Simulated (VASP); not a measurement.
Pd, 1 atom in the cell. The structure is cubic, space group Im-3m (No. 229). The conventional cell has a = 3.054 Å, b = 3.054 Å, c = 3.054 Å, α = 90.00°, β = 90.00°, γ = 90.00°. Pd (site symmetry m-3m) has 14 Pd at 2.64 to 3.05 Å within 3.5 Å. This isn't the form of Pd at room conditions, which is fcc.

| Item | Value |
| --- | --- |
| Program | VASP 6.6.1 |
| Task | single point |
| Functional | PBE |
| Potentials or basis | VASP PAW PBE potentials, release 64 (Pd) |
| Cutoff | 500 eV |
| k mesh | 23 × 23 × 23 |
| Occupations | fermi-dirac, width 0.1 eV |
| Spin | no spin polarisation |
| Dipole correction | no |
| Further INCAR settings | ALGO = Normal; EDIFF = 1e-06; NBANDS = 11 |

Potentials or basis: VASP PAW PBE potentials, release 64 (Pd).

Launch:

```bash
$ cat potpaw_PBE.64/Pd/POTCAR > POTCAR
$ mpirun -np 1 vasp_std > vasp.out
```

Hardware: 1 thread of Intel(R) Xeon(R) Processor (Emerald Rapids), on a shared host.

**Question.** Estimate the wall time of this run.

**Answer.** Run time: 61 s on 1 thread of Intel(R) Xeon(R) Processor (Emerald Rapids), on a shared host, peak memory 0.17 GiB. Counts: scf iterations 11, k points 364.
